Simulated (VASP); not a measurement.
# AlCo (CsCl type) (Pm-3m) in VASP: relaxation of cell and atoms with PBE

Aim: the relaxation of cell and atoms of AlCo (CsCl type) with PBE.

Program: VASP 6.6.1. These are calculated values, not measurements. Logs are shortened: lines on timing, memory, paths and dates and some standing lists are left out, and cuts for length are marked.

## 1. The cell of the first run

It takes space group Pm-3m (No. 221, cubic). Conventional cell: a = 2.947 Å, b = 2.947 Å, c = 2.947 Å, α = 90.00°, β = 90.00°, γ = 90.00°. Co (site symmetry m-3m) has 8 Al at 2.55 Å and 6 Co at 2.95 Å within 3.4 Å. Al (site symmetry m-3m) has 8 Co at 2.55 Å and 6 Al at 2.95 Å within 3.4 Å.

## 2. Relaxation of cell and atoms, PBE, target pressure 0.03 GPa, at which the enthalpy is minimised

Input file INCAR:

```
ALGO = Normal
EDIFF = 1E-6
EDIFFG = -0.005
ENCUT = 600
GGA = PE
IBRION = 2
ISIF = 3
ISMEAR = -1
LASPH = True
LCHARG = False
LREAL = False
LWAVE = False
NELM = 100
NSW = 60
PREC = Accurate
PSTRESS = 0.3
SIGMA = 0.1
```

Input file KPOINTS:

```
k-points
0
Gamma
  14 14 14
```

Input file POSCAR:

```
AlCo
1.0
    2.9466003437      0.0000000000      0.0000000000
    0.0000000000      2.9466003437      0.0000000000
    0.0000000000      0.0000000000      2.9466003437
Co Al
1 1
Direct
    0.0000000000      0.0000000000      0.0000000000
    0.5000000000      0.5000000000      0.5000000000
```

Potentials or basis: VASP PAW PBE potentials, release 64 (Co, Al).

The run is started by

```
cat potpaw_PBE.64/Co/POTCAR potpaw_PBE.64/Al/POTCAR > POTCAR
mpirun -np 1 vasp_std > vasp.out
```

OUTCAR:

```text
EDIFF = 1E-6
   EDIFFG = -0.005
   ENCUT = 600
   GGA = PE
   IBRION = 2
   ISIF = 3
   ISMEAR = -1
   LASPH = True
   LREAL = False
   NELM = 100
   NSW = 60
   PREC = Accurate
   PSTRESS = 0.3

 ion  position               nearest neighbor table
   1  0.000  0.000  0.000-   2 2.55   2 2.55   2 2.55   2 2.55   2 2.55   2 2.55   2 2.55   2 2.55

   2  0.500  0.500  0.500-   1 2.55   1 2.55   1 2.55   1 2.55   1 2.55   1 2.55   1 2.55   1 2.55

  LATTYP: Found a simple cubic cell.
 ALAT       =     2.9466003437

  Lattice vectors:

 A1 = (   2.9466003437,   0.0000000000,   0.0000000000)
 A2 = (   0.0000000000,   2.9466003437,   0.0000000000)
 A3 = (   0.0000000000,   0.0000000000,   2.9466003437)

Analysis of symmetry for initial positions (statically):
=====================================================================
 Subroutine PRICEL returns:
 Original cell was already a primitive cell.

 Routine SETGRP: Setting up the symmetry group for a
 simple cubic supercell.

 Subroutine GETGRP returns: Found 48 space group operations
 (whereof 48 operations were pure point group operations)
 out of a pool of 48 trial point group operations.

The static configuration has the point symmetry O_h .

Analysis of symmetry for dynamics (positions and initial velocities):
=====================================================================
 Subroutine PRICEL returns:
 Original cell was already a primitive cell.

 Routine SETGRP: Setting up the symmetry group for a
 simple cubic supercell.

 Subroutine GETGRP returns: Found 48 space group operations
 (whereof 48 operations were pure point group operations)
 out of a pool of 48 trial point group operations.

The dynamic configuration has the point symmetry O_h .

 Subroutine INISYM returns: Found 48 space group operations
 (whereof 48 operations are pure point group operations),
 and found     1 'primitive' translations

----------------------------------------------------------------------------------------

                                     Primitive cell

  volume of cell :      25.5837

  direct lattice vectors                    reciprocal lattice vectors
     2.946600344  0.000000000  0.000000000     0.339374154  0.000000000  0.000000000
     0.000000000  2.946600344  0.000000000     0.000000000  0.339374154  0.000000000
     0.000000000  0.000000000  2.946600344     0.000000000  0.000000000  0.339374154

  length of vectors
     2.946600344  2.946600344  2.946600344     0.339374154  0.339374154  0.339374154

  position of ions in fractional coordinates (direct lattice)
     0.000000000  0.000000000  0.000000000
     0.500000000  0.500000000  0.500000000

  ion indices of the primitive-cell ions
   primitive index   ion index
                 1           1
                 2           2

----------------------------------------------------------------------------------------

 KPOINTS: k-points

Automatic generation of k-mesh.
 Grid dimensions read from file:
 generate k-points for:   14   14   14

 Generating k-lattice:

  Cartesian coordinates                     Fractional coordinates (reciprocal lattice)
     0.024241011  0.000000000  0.000000000     0.071428571  0.000000000  0.000000000
     0.000000000  0.024241011  0.000000000     0.000000000  0.071428571  0.000000000
     0.000000000  0.000000000  0.024241011     0.000000000  0.000000000  0.071428571

  Length of vectors
     0.024241011  0.024241011  0.024241011

  Shift w.r.t. Gamma in fractional coordinates (k-lattice)
     0.000000000  0.000000000  0.000000000

 Subroutine IBZKPT returns following result:
 ===========================================

 Found    120 irreducible k-points:

 Following reciprocal coordinates:
            Coordinates               Weight
  0.000000  0.000000  0.000000      1.000000
  0.071429  0.000000  0.000000      6.000000
  0.142857  0.000000  0.000000      6.000000
  0.214286  0.000000  0.000000      6.000000
  0.285714  0.000000  0.000000      6.000000
  0.357143  0.000000  0.000000      6.000000
[... 16 lines left out ...]
  0.285714  0.214286  0.000000     24.000000
  0.357143  0.214286  0.000000     24.000000
 [... further k-points ...]
   k-points           NKPTS =    120   k-points in BZ     NKDIM =    120   number of bands    NBANDS=     10
   number of dos      NEDOS =    301   number of ions     NIONS =      2
   total plane-waves  NPLWV =  13824
   dimension x,y,z NGX =    24 NGY =   24 NGZ =   24
   dimension x,y,z NGXF=    48 NGYF=   48 NGZF=   48
   ions per type =               1   1
   NGX,Y,Z   is equivalent  to a cutoff of  13.54, 13.54, 13.54 a.u.
   NGXF,Y,Z  is equivalent  to a cutoff of  27.08, 27.08, 27.08 a.u.
 SYSTEM =  unknown system
   PREC   = accura    normal or accurate (medium, high low for compatibility)
   ISTART =      0    job   : 0-new  1-cont  2-samecut
   ICHARG =      2    charge: 1-file 2-atom 10-const
   ISPIN  =      1    spin polarized calculation?
   LNONCOLLINEAR =      F non collinear calculations
   LSORBIT =      F    spin-orbit coupling
   LASPH  =      T    aspherical Exc in radial PAW
   ENCUT  =  600.0 eV  44.10 Ry    6.64 a.u.   5.89  5.89  5.89*2*pi/ulx,y,z
   NELM   =    100;   NELMIN=  2; NELMDL= -5     # of ELM steps
   EDIFF  = 0.1E-05   stopping-criterion for ELM
   LREAL  =      F    real-space projection
   EDIFFG = -.5E-02   stopping-criterion for IOM
   NSW    =     60    number of steps for IOM
   IBRION =      2    ionic relax: 0-MD 1-quasi-New 2-CG
   NFREE  =      1    steps in history (QN), initial steepest desc. (CG)
   ISIF   =      3    stress and relaxation
   ISYM   =      2    0-nonsym 1-usesym 2-fastsym
   POTIM  = 0.5000    time-step for ionic-motion
   TEBEG  =    0.0;   TEEND  =   0.0 temperature during run
   PSTRESS=    0.3 pullay stress
   NELECT =      12.0000    total number of electrons
   NUPDOWN=      -1.0000    fix difference up-down
   EMIN   =  10.00;   EMAX   =-10.00  energy-range for DOS
   EFERMI =   0.00;   METHOD = LEGACY
   ISMEAR =    -1;   SIGMA  =   0.10  broadening in eV -4-tet -1-fermi 0-gaus
   EFERMI_NEDOS =   21; number of points for ismear=-14 and -15
   IALGO  =     38    algorithm
   IMIX   =      4    mixing-type and parameters
     AMIX     =   0.40;   BMIX     =  1.00
     AMIX_MAG =   1.60;   BMIX_MAG =  1.00
  volume/ion in A,a.u.               =      12.79        86.32
  Fermi-wavevector in a.u.,A,eV,Ry     =   1.271981  2.403696 22.013357  1.617936
  Thomas-Fermi vector in A             =   2.404885
   LORBIT       =      0    0 simple, 1 ext, 2 COOP (PROOUT), +10 PAW based schemes
   GGA     = PE    functional components
   LHFCALC =     F    Hartree Fock is set to
   AEXX    =    0.0000 exact exchange contribution
   IVDW    =     0    specifies the selected vdW correction
   LEPSILON=     F    determine dielectric tensor
   LRPA    =     F    only Hartree local field effects (RPA)
 conjugate gradient relaxation of ions
 non-spin polarized calculation
  energy-cutoff  :      600.00
  volume of cell :       25.58
 maximum number of plane-waves:       876
 NGX is ok and might be reduce to    24
   NGX = 11   NGY = 11   NGZ = 11

--------------------------------------- Ionic step        1  -------------------------------------------

 number of electron      12.0000003 magnetization

 Free energy of the ion-electron system (eV)
  ---------------------------------------------------
  ext. energy  EPLUGINS =         0.00000000
  ---------------------------------------------------
  free energy    TOTEN  =       -11.88924341 eV

  energy without entropy =      -11.85396011  energy(sigma->0) =      -11.87160176

 E-fermi :   9.2323     XC(G=0): -11.7883

 val. band max:        9.2230049442   @ k =   0.5000   0.4286   0.1429
 cond. band min:       9.2587934199   @ k =   0.5000   0.3571   0.0000
 fundamental gap:      0.0357884757
 Fermi energy:         9.2322788195

 k-point     1 :       0.0000    0.0000    0.0000
  band No.  band energies     occupation
      1      -1.1203      2.00000
      2       6.7518      2.00000
      3       6.7518      2.00000
      4       8.5583      1.99764
      5       8.5583      1.99764
      6       8.5583      1.99764
      7      14.7761      0.00000
      8      14.7761      0.00000
      9      14.7761      0.00000
     10      17.6277      0.00000

 k-point     2 :       0.0714    0.0000    0.0000
  band No.  band energies     occupation
      1      -1.0303      2.00000
      2       6.7401      2.00000
      3       6.7749      2.00000
      4       8.5124      1.99851
      5       8.5124      1.99851
      6       8.5629      1.99753
      7      13.9195      0.00000
      8      14.9018      0.00000
      9      14.9018      0.00000
     10      17.6248      0.00000

 k-point     3 :       0.1429    0.0000    0.0000
  band No.  band energies     occupation
      1      -0.7616      2.00000
      2       6.6772      2.00000
      3       6.8405      2.00000
      4       8.3898      1.99956
      5       8.3898      1.99956
      6       8.5759      1.99718
      7      12.4644      0.00000
      8      15.2650      0.00000
      9      15.2650      0.00000
     10      17.6163      0.00000
[... 324 lines left out ...]
 VOLUME and BASIS-vectors are now :
 -----------------------------------------------------------------------------
  energy-cutoff  :      600.00
  volume of cell :       21.64
      direct lattice vectors                 reciprocal lattice vectors
     2.786857570 -0.000000000 -0.000000000     0.358827093  0.000000000 -0.000000000
    -0.000000000  2.786857570 -0.000000000     0.000000000  0.358827093  0.000000000
     0.000000000 -0.000000000  2.786857570     0.000000000  0.000000000  0.358827093

 POSITION                                       TOTAL-FORCE (eV/Angst)
 -----------------------------------------------------------------------------------
      0.00000      0.00000      0.00000         0.000000     -0.000000      0.000000
      1.39343      1.39343      1.39343        -0.000000      0.000000     -0.000000
 -----------------------------------------------------------------------------------
    total drift:                               -0.000000      0.000000      0.000000

  FREE ENERGIE OF THE ION-ELECTRON SYSTEM (eV)
  ---------------------------------------------------
  free  energy   TOTEN  =       -11.9377835160 eV

  energy  without entropy=      -11.9124746073  energy(sigma->0) =      -11.92512906

  enthalpy is  TOTEN    =       -11.9337307177 eV   P V=        0.0040527983

--------------------------------------- Ionic step        3  -------------------------------------------

 number of electron      11.9999996 magnetization

 Free energy of the ion-electron system (eV)
  ---------------------------------------------------
  ext. energy  EPLUGINS =         0.00000000
  ---------------------------------------------------
  free energy    TOTEN  =       -12.00357732 eV

  energy without entropy =      -11.97450810  energy(sigma->0) =      -11.98904271

 E-fermi :  10.4896     XC(G=0): -12.2518

 val. band max:       10.4669320128   @ k =   0.4286   0.4286   0.0000
 cond. band min:      10.5099276213   @ k =   0.4286   0.4286   0.0714
 fundamental gap:      0.0429956086
 Fermi energy:        10.4895912072

 k-point     1 :       0.0000    0.0000    0.0000
  band No.  band energies     occupation
      1      -0.5179      2.00000
      2       7.5908      2.00000
      3       7.5908      2.00000
      4       9.6975      1.99927
      5       9.6975      1.99927
      6       9.6975      1.99927
      7      16.4896      0.00000
      8      16.4896      0.00000
      9      16.4896      0.00000
     10      19.2608      0.00000

 k-point     2 :       0.0714    0.0000    0.0000
  band No.  band energies     occupation
      1      -0.4213      2.00000
      2       7.5812      2.00000
      3       7.6176      2.00000
      4       9.6455      1.99957
      5       9.6455      1.99957
      6       9.7029      1.99923
      7      15.5683      0.00000
      8      16.6246      0.00000
      9      16.6246      0.00000
     10      19.2487      0.00000

 k-point     3 :       0.1429    0.0000    0.0000
  band No.  band energies     occupation
      1      -0.1333      2.00000
      2       7.5242      2.00000
      3       7.6937      2.00000
      4       9.5063      1.99989
      5       9.5063      1.99989
      6       9.7182      1.99911
      7      14.0346      0.00000
      8      17.0136      0.00000
      9      17.0136      0.00000
     10      19.2128      0.00000
[... 286 lines left out ...]
 VOLUME and BASIS-vectors are now :
 -----------------------------------------------------------------------------
  energy-cutoff  :      600.00
  volume of cell :       23.21
      direct lattice vectors                 reciprocal lattice vectors
     2.852586446 -0.000000000 -0.000000000     0.350559052  0.000000000 -0.000000000
    -0.000000000  2.852586446 -0.000000000     0.000000000  0.350559052  0.000000000
     0.000000000 -0.000000000  2.852586446     0.000000000  0.000000000  0.350559052

 POSITION                                       TOTAL-FORCE (eV/Angst)
 -----------------------------------------------------------------------------------
      0.00000      0.00000      0.00000         0.000000     -0.000000     -0.000000
      1.42629      1.42629      1.42629        -0.000000      0.000000      0.000000
 -----------------------------------------------------------------------------------
    total drift:                               -0.000000      0.000000      0.000000

  FREE ENERGIE OF THE ION-ELECTRON SYSTEM (eV)
  ---------------------------------------------------
  free  energy   TOTEN  =       -12.0035773232 eV

  energy  without entropy=      -11.9745080979  energy(sigma->0) =      -11.98904271

  enthalpy is  TOTEN    =       -11.9992309489 eV   P V=        0.0043463742

 reached required accuracy - stopping structural energy minimisation
```

Wall time 37 s (1 thread of AMD EPYC 9R45 (Zen 5), shared host); peak memory 0.15 GiB.

Results:

* Free energy: -12.0036 eV
* Relaxed volume: 11.61 Å³/atom
* Relaxed cell: a = 2.853 Å, b = 2.853 Å, c = 2.853 Å, α = 90.00°, β = 90.00°, γ = 90.00°
* Space group after relaxing (to 0.1 Å): Pm-3m (No. 221)
* Energy change on relaxing (the run minimises the enthalpy): -57.2 meV/atom
* Ionic steps: 3
* Pressure after relaxing: 0.0 GPa
* Band gap on the k mesh: zero (bands 6 and 7 overlap by 2.63 eV)

Step by step:
| step | energy change (eV) | largest force (eV/Å) | pressure (GPa) | volume (Å³) |
| --- | --- | --- | --- | --- |
| 1 | 0.0000 | 0.0000 | -14.04 | 25.58 |
| 2 | -0.0485 | 0.0000 | 14.40 | 21.64 |
| 3 | -0.1143 | 0.0000 | -0.01 | 23.21 |

Final structure:
```
CELL_PARAMETERS angstrom
2.85259 0.00000 0.00000
0.00000 2.85259 0.00000
0.00000 0.00000 2.85259
ATOMIC_POSITIONS crystal
Co 0.00000 0.00000 0.00000
Al 0.50000 0.50000 0.50000
```

Caveat: the cell is relaxed towards a set pressure, so the run minimises the enthalpy, not the energy; the run has no spin polarisation.

The gap in the log of VASP goes by the Fermi energy; the results here count the filled bands.